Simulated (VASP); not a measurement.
A run of VASP 6.6.1 is set up as follows.

File INCAR:

```
SYSTEM = AgO3
PREC = Accurate
ENCUT = 520
EDIFF = 1E-6
ISMEAR = -1
SIGMA = 0.06122561905347299
LREAL = .FALSE.
LASPH = .TRUE.
NELM = 100
ALGO = Normal
ISIF = 2
LWAVE = .FALSE.
LCHARG = .FALSE.
GGA = PE
NBANDS = 22
```

The input KPOINTS:

```
Automatic mesh
0
G
  27 27 27
  0 0 0
```

File POSCAR:

```
AgO3
1.0
    3.9976289864      0.0000000000      0.0000000000
    0.0000000000      3.9976289864      0.0000000000
    0.0000000000      0.0000000000      3.9976289864
Ag O
1 3
Direct
    0.0000000000      0.0000000000      0.0000000000
    0.5000000000      0.0000000000      0.0000000000
    0.0000000000      0.5000000000      0.0000000000
    0.0000000000      0.0000000000      0.5000000000
```

Potentials or basis: VASP PAW PBE potentials, release 64 (Ag, O).

The run is started by

```sh
$ cat potpaw_PBE.64/Ag/POTCAR potpaw_PBE.64/O/POTCAR > POTCAR
$ mpirun -np 1 vasp_std > vasp.out
```

What does it give for the pressure?

1.8 GPa.

Estimate the band gap on the k mesh.

zero (an odd number of electrons rules out a gap without spin polarisation).

Caveat: an odd number of electrons without spin polarisation forces a metal; a magnetic or distorted state may lie lower.

Run time: the PBE single point behind this (4 atoms in its input) took 17 min of wall time on one MPI rank of Intel Xeon 8481C. The host was shared, so the time is rough.
